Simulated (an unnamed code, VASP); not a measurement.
MgVCl2O in VASP and in the unnamed code

Contents of INCAR:

```
SYSTEM = MgVCl2O
PREC = Accurate
ENCUT = 520
EDIFF = 1E-6
ISMEAR = -1
SIGMA = 0.05
LREAL = .False.
LASPH = .True.
NELM = 80
ALGO = Fast
ISIF = 2
LWAVE = .False.
LCHARG = .False.
GGA = PE
NBANDS = 26
```

The input KPOINTS:

```
Automatic mesh
0
Gamma
  7 7 7
  0 0 0
```

File POSCAR:

```
MgVCl2O
1.0
    6.6203369699     -1.9615760065      0.0000000000
    6.6203369699      1.9615760065      0.0000000000
   -1.3957237544      0.0000000000      4.0863273679
V Cl Mg O
1 2 1 1
Direct
    0.0014305000      0.0014305000      0.9784580000
    0.6302280000      0.6302280000      0.1115470000
    0.3677760000      0.3677760000      0.8464830000
    0.4909220000      0.4909220000      0.4664290000
    0.9960985000      0.9960985000      0.4735920000
```

input.yaml

```yaml
crystal:
  lattice:
    - [6.6203369699, -1.9615760065, 0.0]
    - [6.6203369699, 1.9615760065, 0.0]
    - [-1.3957237544, 0.0, 4.0863273679]
  atoms:
    - { symbol: V, position: [0.0014305, 0.0014305, 0.978458] }
    - { symbol: Cl, position: [0.630228, 0.630228, 0.111547] }
    - { symbol: Cl, position: [0.367776, 0.367776, 0.846483] }
    - { symbol: Mg, position: [0.490922, 0.490922, 0.466429] }
    - { symbol: O, position: [0.9960985, 0.9960985, 0.473592] }
hamiltonian:
  xc: pbe
  pseudopotentials: { kind: paw }
kpoints:
  mp_grid: { grid: [7, 7, 7] }
scf:
  occupations: { method: fermi_dirac, width: 0.05 }
output:
  forces: true
  stress: true
  eigenvalues: true
  write_density: true
  write_potential: true
  elf: true
  volumetric_format: npy
```

Alike in both runs: task single point; functional PBE; k mesh 7 × 7 × 7; occupations fermi-dirac, width 0.05 eV; no spin polarisation.

|  | VASP | unnamed code |
| --- | --- | --- |
| version | VASP 6.6.1 | unnamed code |
| potentials or method | VASP PAW PBE potentials, release 64 (V_sv, Cl, Mg, O) | unnamed-code PAW |
| plane-wave cutoff (eV) | 520 | 420 |
| valence electrons in the cell | 35 | 43 |

```csv
,VASP,unnamed code,unnamed code less VASP
gap on the k mesh at the Fermi level (eV),none,none,-
pressure (GPa),-4.7,-4.6,+0.09
"traceless stress, the component that is largest in VASP (GPa)",-3.72,-3.72,-0.006
rms of the force components (eV/Å),0.141,0.142,+0.0002
```

Atom by atom the forces differ by 0.001 eV/Å (rms over components). A gap of «none» marks a metal or a gap that the smearing closes. With one functional, cell and mesh, what is left measures potentials, basis and numerics. VASP's potentials hold 35 valence electrons a cell and the unnamed code's 43, so a difference there can come from the potentials and not from the codes.

Run times:

|  | VASP | unnamed code |
| --- | --- | --- |
| wall time | not given | 20 s |
| run on | 1 core | 2 threads |
| processor | virtual AMD Turin | Arm Neoverse V2 |
| launch command | `mpirun -np 1 vasp_std > vasp.out` | `dft run input.yaml --threads 2 --pin off --max-ram 5632MiB --backend cpu --events-out ev --progress --plain --runs-dir out` |

Each time is that of a single run on a shared host, so it is rough. A time includes anything else that the run computed. The unnamed code was a development build.
